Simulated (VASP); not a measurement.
# Si3Ge (R3m) in VASP: single point with PBE

Aim: the single point of Si3Ge with PBE.

Program: VASP 6.6.1. These are calculated values, not measurements. Logs are shortened: lines on timing, memory, paths and dates and some standing lists are left out, and cuts for length are marked.

### Step 1. The cell of the first run

Symmetry: R3m, No. 160, trigonal system. Conventional cell: a = 3.885 Å, b = 3.885 Å, c = 19.023 Å, α = 90.00°, β = 90.00°, γ = 120.00°. Si (site symmetry 3m) has 3 Si at 2.37 Å and 1 Ge at 2.40 Å within 3.1 Å. Within 3.1 Å of Si (site symmetry 3m) lie 1 Si at 2.35 Å and 3 Ge at 2.39 Å. Si (site symmetry 3m) has 4 Si at 2.35 to 2.37 Å within 3.1 Å. Ge (site symmetry 3m) has 4 Si at 2.39 to 2.40 Å within 3.2 Å.

### Step 2. Single point, PBE

Input file INCAR:

```
ALGO = Normal
EDIFF = 1E-6
ENCUT = 500
GGA = PE
GGA_COMPAT = F
ISIF = 2
ISMEAR = 0
LASPH = T
LCHARG = F
LREAL = F
LWAVE = F
NBANDS = 21
NELM = 120
PREC = Accurate
SIGMA = 0.01
```

Input file KPOINTS:

```
k-points
0
Gamma
  4 4 4
```

Input file POSCAR:

```
Si3Ge
1.0
    1.9426527493      1.1215910878      6.3409676182
   -1.9426527493      1.1215910878      6.3409676182
    0.0000000000     -2.2431821755      6.3409676182
Si Ge
3 1
Direct
    1.0013363435      0.0013363435      0.0013363435
    0.4987055951      0.4987055951      0.4987055951
    0.3750071689      0.3750071689      0.3750071689
    0.8749508926      0.8749508926      0.8749508926
```

Potentials or basis: VASP PAW PBE potentials, release 64 (Si, Ge_d).

Started as:

```bash
$ cat potpaw_PBE.64/Si/POTCAR potpaw_PBE.64/Ge_d/POTCAR > POTCAR
$ mpirun -np 1 vasp_std > vasp.out
```

OUTCAR:

```text
EDIFF = 1E-6
   ENCUT = 500
   GGA = PE
   ISIF = 2
   ISMEAR = 0
   LASPH = T
   LREAL = F
   NELM = 120
   PREC = Accurate

 ion  position               nearest neighbor table
   1  0.001  0.001  0.001-   3 2.37   3 2.37   3 2.37   4 2.40
   2  0.499  0.499  0.499-   3 2.35   4 2.39   4 2.39   4 2.39
   3  0.375  0.375  0.375-   2 2.35   1 2.37   1 2.37   1 2.37
   4  0.875  0.875  0.875-   2 2.39   2 2.39   2 2.39   1 2.40

  LATTYP: Found a trigonal (rhomboedric) cell.
 ALAT       =     6.7260491083
 COS(alpha) =     0.8331599612

  Lattice vectors:

 A1 = (   1.9426527493,   1.1215910878,   6.3409676182)
 A2 = (  -1.9426527493,   1.1215910878,   6.3409676182)
 A3 = (   0.0000000000,  -2.2431821755,   6.3409676182)

Analysis of symmetry for initial positions (statically):
=====================================================================
 Subroutine PRICEL returns:
 Original cell was already a primitive cell.

 Routine SETGRP: Setting up the symmetry group for a
 trigonal (rhombohedral) supercell.

 Subroutine GETGRP returns: Found  6 space group operations
 (whereof  6 operations were pure point group operations)
 out of a pool of 12 trial point group operations.

The static configuration has the point symmetry C_3v.

Analysis of symmetry for dynamics (positions and initial velocities):
=====================================================================
 Subroutine PRICEL returns:
 Original cell was already a primitive cell.

 Routine SETGRP: Setting up the symmetry group for a
 trigonal (rhombohedral) supercell.

 Subroutine GETGRP returns: Found  6 space group operations
 (whereof  6 operations were pure point group operations)
 out of a pool of 12 trial point group operations.

The dynamic configuration has the point symmetry C_3v.

 Subroutine INISYM returns: Found  6 space group operations
 (whereof  6 operations are pure point group operations),
 and found     1 'primitive' translations

----------------------------------------------------------------------------------------

                                     Primitive cell

  volume of cell :      82.8966

  direct lattice vectors                    reciprocal lattice vectors
     1.942652749  1.121591088  6.340967618     0.257380018  0.148598423  0.052568213
    -1.942652749  1.121591088  6.340967618    -0.257380018  0.148598423  0.052568213
     0.000000000 -2.243182175  6.340967618     0.000000000 -0.297196846  0.052568213

  length of vectors
     6.726049108  6.726049108  6.726049108     0.301810175  0.301810175  0.301810175

  position of ions in fractional coordinates (direct lattice)
     0.001336344  0.001336344  0.001336344
     0.498705595  0.498705595  0.498705595
     0.375007169  0.375007169  0.375007169
     0.874950893  0.874950893  0.874950893

  ion indices of the primitive-cell ions
   primitive index   ion index
                 1           1
                 2           2
                 3           3
                 4           4

----------------------------------------------------------------------------------------

 KPOINTS: k-points

Automatic generation of k-mesh.
 Grid dimensions read from file:
 generate k-points for:    4    4    4

 Generating k-lattice:

  Cartesian coordinates                     Fractional coordinates (reciprocal lattice)
     0.064345005  0.037149606  0.013142053     0.250000000  0.000000000 -0.000000000
    -0.064345005  0.037149606  0.013142053     0.000000000  0.250000000 -0.000000000
     0.000000000 -0.074299211  0.013142053    -0.000000000 -0.000000000  0.250000000

  Length of vectors
     0.075452544  0.075452544  0.075452544

  Shift w.r.t. Gamma in fractional coordinates (k-lattice)
     0.000000000  0.000000000  0.000000000

 Subroutine IBZKPT returns following result:
 ===========================================

 Found     13 irreducible k-points:

 Following reciprocal coordinates:
            Coordinates               Weight
  0.000000  0.000000  0.000000      1.000000
  0.250000  0.000000  0.000000      6.000000
  0.500000  0.000000  0.000000      3.000000
  0.250000  0.250000  0.000000      6.000000
  0.500000  0.250000  0.000000     12.000000
 -0.250000  0.250000  0.000000      6.000000
  0.500000  0.500000  0.000000      3.000000
  0.250000  0.250000  0.250000      2.000000
  0.500000  0.250000  0.250000      6.000000
 -0.250000  0.250000  0.250000      6.000000
  0.500000  0.500000  0.250000      6.000000
 -0.250000  0.500000  0.250000      6.000000
  0.500000  0.500000  0.500000      1.000000
   k-points           NKPTS =     13   k-points in BZ     NKDIM =     13   number of bands    NBANDS=     21
   number of dos      NEDOS =    301   number of ions     NIONS =      4
   total plane-waves  NPLWV = 125000
   dimension x,y,z NGX =    50 NGY =   50 NGZ =   50
   dimension x,y,z NGXF=   100 NGYF=  100 NGZF=  100
   ions per type =               3   1
   NGX,Y,Z   is equivalent  to a cutoff of  12.36, 12.36, 12.36 a.u.
   NGXF,Y,Z  is equivalent  to a cutoff of  24.72, 24.72, 24.72 a.u.
 SYSTEM =  unknown system
   PREC   = accura    normal or accurate (medium, high low for compatibility)
   ISTART =      0    job   : 0-new  1-cont  2-samecut
   ICHARG =      2    charge: 1-file 2-atom 10-const
   ISPIN  =      1    spin polarized calculation?
   LNONCOLLINEAR =      F non collinear calculations
   LSORBIT =      F    spin-orbit coupling
   LASPH  =      T    aspherical Exc in radial PAW
   ENCUT  =  500.0 eV  36.75 Ry    6.06 a.u.  12.26 12.26 12.26*2*pi/ulx,y,z
   NELM   =    120;   NELMIN=  2; NELMDL= -5     # of ELM steps
   EDIFF  = 0.1E-05   stopping-criterion for ELM
   LREAL  =      F    real-space projection
   EDIFFG = 0.1E-04   stopping-criterion for IOM
   NSW    =      0    number of steps for IOM
   IBRION =     -1    ionic relax: 0-MD 1-quasi-New 2-CG
   NFREE  =      0    steps in history (QN), initial steepest desc. (CG)
   ISIF   =      2    stress and relaxation
   ISYM   =      2    0-nonsym 1-usesym 2-fastsym
   POTIM  = 0.5000    time-step for ionic-motion
   TEBEG  =    0.0;   TEEND  =   0.0 temperature during run
   PSTRESS=    0.0 pullay stress
   NELECT =      26.0000    total number of electrons
   NUPDOWN=      -1.0000    fix difference up-down
   EMIN   =  10.00;   EMAX   =-10.00  energy-range for DOS
   EFERMI =   0.00;   METHOD = LEGACY
   ISMEAR =     0;   SIGMA  =   0.01  broadening in eV -4-tet -1-fermi 0-gaus
   EFERMI_NEDOS =   21; number of points for ismear=-14 and -15
   IALGO  =     38    algorithm
   IMIX   =      4    mixing-type and parameters
     AMIX     =   0.40;   BMIX     =  1.00
     AMIX_MAG =   1.60;   BMIX_MAG =  1.00
  volume/ion in A,a.u.               =      20.72       139.85
  Fermi-wavevector in a.u.,A,eV,Ry     =   1.112296  2.101935 16.833166  1.237203
  Thomas-Fermi vector in A             =   2.248869
   LORBIT       =      0    0 simple, 1 ext, 2 COOP (PROOUT), +10 PAW based schemes
   GGA     = PE    functional components
   LHFCALC =     F    Hartree Fock is set to
   AEXX    =    0.0000 exact exchange contribution
   IVDW    =     0    specifies the selected vdW correction
   LEPSILON=     F    determine dielectric tensor
   LRPA    =     F    only Hartree local field effects (RPA)
 non-spin polarized calculation
 Gauss-broadening in eV      SIGMA  =   0.01
  energy-cutoff  :      500.00
  volume of cell :       82.90
 maximum number of plane-waves:      2123
 NGX is ok and might be reduce to    50
   NGX = 25   NGY = 25   NGZ = 25

 number of electron      26.0000007 magnetization

 Free energy of the ion-electron system (eV)
  ---------------------------------------------------
  ext. energy  EPLUGINS =         0.00000000
  ---------------------------------------------------
  free energy    TOTEN  =       -20.52097676 eV

  energy without entropy =      -20.52097676  energy(sigma->0) =      -20.52097676

 E-fermi :   5.6878     XC(G=0):  -9.5302

 val. band max:        5.6154683457   @ k =   0.0000   0.0000   0.0000
 cond. band min:       6.1990751992   @ k =   0.5000   0.5000   0.0000
 fundamental gap:      0.5836068535
 Fermi energy:         5.6878146661

 k-point     1 :       0.0000    0.0000    0.0000
  band No.  band energies     occupation
      1     -18.6052      2.00000
      2     -18.5941      2.00000
      3     -18.5941      2.00000
      4     -18.5699      2.00000
      5     -18.5699      2.00000
      6      -6.5872      2.00000
[... 13 lines left out ...]
     20       9.0456      0.00000
     21      13.0695      0.00000

 k-point     2 :       0.2500    0.0000    0.0000
  band No.  band energies     occupation
      1     -18.6029      2.00000
      2     -18.5953      2.00000
      3     -18.5915      2.00000
      4     -18.5709      2.00000
      5     -18.5678      2.00000
      6      -5.8635      2.00000
[... 13 lines left out ...]
     20      11.1026      0.00000
     21      12.3797      0.00000

 k-point     3 :       0.5000    0.0000    0.0000
  band No.  band energies     occupation
      1     -18.6021      2.00000
      2     -18.5951      2.00000
      3     -18.5896      2.00000
      4     -18.5717      2.00000
      5     -18.5651      2.00000
      6      -4.1331      2.00000
[... 13 lines left out ...]
     20      11.2881      0.00000
     21      11.8737      0.00000

 k-point     4 :       0.2500    0.2500    0.0000
  band No.  band energies     occupation
      1     -18.6029      2.00000
      2     -18.5953      2.00000
      3     -18.5915      2.00000
      4     -18.5709      2.00000
      5     -18.5678      2.00000
      6      -5.8093      2.00000
[... 13 lines left out ...]
     20      11.4849      0.00000
     21      12.1086      0.00000

 k-point     5 :       0.5000    0.2500    0.0000
  band No.  band energies     occupation
      1     -18.5998      2.00000
      2     -18.5960      2.00000
      3     -18.5907      2.00000
      4     -18.5704      2.00000
      5     -18.5668      2.00000
      6      -4.4480      2.00000
[... 13 lines left out ...]
     20      11.6342      0.00000
     21      12.9606      0.00000

 k-point     6 :      -0.2500    0.2500    0.0000
  band No.  band energies     occupation
      1     -18.5998      2.00000
      2     -18.5960      2.00000
      3     -18.5907      2.00000
      4     -18.5704      2.00000
      5     -18.5668      2.00000
      6      -4.6059      2.00000
[... 13 lines left out ...]
     20      10.8165      0.00000
     21      11.5213      0.00000

 k-point     7 :       0.5000    0.5000    0.0000
  band No.  band energies     occupation
      1     -18.6021      2.00000
      2     -18.5951      2.00000
      3     -18.5896      2.00000
      4     -18.5717      2.00000
      5     -18.5651      2.00000
      6      -4.3555      2.00000
[... 13 lines left out ...]
     20      15.4258      0.00000
     21      15.4385      0.00000

 k-point     8 :       0.2500    0.2500    0.2500
  band No.  band energies     occupation
      1     -18.6051      2.00000
      2     -18.5941      2.00000
      3     -18.5941      2.00000
      4     -18.5698      2.00000
      5     -18.5698      2.00000
      6      -6.3955      2.00000
[... 13 lines left out ...]
     20       9.8020      0.00000
     21      13.1003      0.00000

 k-point     9 :       0.5000    0.2500    0.2500
  band No.  band energies     occupation
      1     -18.6029      2.00000
      2     -18.5953      2.00000
      3     -18.5915      2.00000
      4     -18.5709      2.00000
      5     -18.5678      2.00000
      6      -5.5496      2.00000
[... 13 lines left out ...]
     20      11.3328      0.00000
     21      11.5993      0.00000

 k-point    10 :      -0.2500    0.2500    0.2500
  band No.  band energies     occupation
      1     -18.6021      2.00000
      2     -18.5951      2.00000
      3     -18.5896      2.00000
      4     -18.5717      2.00000
      5     -18.5651      2.00000
      6      -4.2804      2.00000
[... 13 lines left out ...]
     20      13.7649      0.00000
     21      13.8758      0.00000

 k-point    11 :       0.5000    0.5000    0.2500
  band No.  band energies     occupation
      1     -18.6028      2.00000
      2     -18.5953      2.00000
      3     -18.5915      2.00000
      4     -18.5709      2.00000
      5     -18.5678      2.00000
      6      -5.4122      2.00000
[... 13 lines left out ...]
     20      11.6789      0.00000
     21      11.8633      0.00000

 k-point    12 :      -0.2500    0.5000    0.2500
  band No.  band energies     occupation
      1     -18.5998      2.00000
      2     -18.5960      2.00000
      3     -18.5907      2.00000
      4     -18.5704      2.00000
      5     -18.5668      2.00000
      6      -4.1343      2.00000
[... 13 lines left out ...]
     20      11.5627      0.00000
     21      11.7545      0.00000

 k-point    13 :       0.5000    0.5000    0.5000
  band No.  band energies     occupation
      1     -18.6051      2.00000
      2     -18.5941      2.00000
      3     -18.5941      2.00000
      4     -18.5698      2.00000
      5     -18.5698      2.00000
      6      -5.9837      2.00000
[... 13 lines left out ...]
     20      11.8279      0.00000
     21      12.3779      0.00000

------------------------ aborting loop because EDIFF is reached ----------------------------------------

  FORCE on cell =-STRESS in cart. coord.  units (eV):
  Direction    XX          YY          ZZ          XY          YZ          ZX
  --------------------------------------------------------------------------------------
  -------------------------------------------------------------------------------------
  Total        1.2489874      1.2489874      0.4828763      0.0000000      0.0000000      0.0000000
  in kB       24.1397136     24.1397136      9.3327563      0.0000000      0.0000000      0.0000000
  external PRESSURE =      19.2040612 kB  Pullay stress =       0.0000000 kB

 VOLUME and BASIS-vectors are now :
 -----------------------------------------------------------------------------
  energy-cutoff  :      500.00
  volume of cell :       82.90
      direct lattice vectors                 reciprocal lattice vectors
     1.942652749  1.121591088  6.340967618     0.257380018  0.148598423  0.052568213
    -1.942652749  1.121591088  6.340967618    -0.257380018  0.148598423  0.052568213
     0.000000000 -2.243182175  6.340967618     0.000000000 -0.297196846  0.052568213

 POSITION                                       TOTAL-FORCE (eV/Angst)
 -----------------------------------------------------------------------------------
      0.00000      0.00000      0.02542         0.000000      0.000000      0.090562
      0.00000      0.00000      9.48683         0.000000     -0.000000     -0.071549
      0.00000      0.00000      7.13372         0.000000     -0.000000     -0.009142
      0.00000      0.00000     16.64411         0.000000     -0.000000     -0.009871
 -----------------------------------------------------------------------------------
    total drift:                               -0.000000      0.000000      0.000146

  FREE ENERGIE OF THE ION-ELECTRON SYSTEM (eV)
  ---------------------------------------------------
  free  energy   TOTEN  =       -20.5209767620 eV

  energy  without entropy=      -20.5209767620  energy(sigma->0) =      -20.52097676
```

It took 1.9 min on 1 thread of Intel Xeon 8259CL, shared host; peak memory 0.34 GiB.

Results:

- Free energy: -20.5210 eV
- Pressure: 1.9 GPa
- Largest force: 0.091 eV/Å
- Band gap on the k mesh: 0.58 eV (least direct gap 1.12 eV)

Forces in eV/Å, atoms in the order of the input:
```
Si   0.000  0.000  0.091
Si   0.000  0.000 -0.072
Si   0.000  0.000 -0.009
Ge   0.000  0.000 -0.010
```

Stress tensor (GPa, compression positive):
```
2.41 0.00 0.00
0.00 2.41 0.00
0.00 0.00 0.93
```

Caveat: the k points lie up to 0.47 Å⁻¹ apart. A k mesh can miss the band edges.
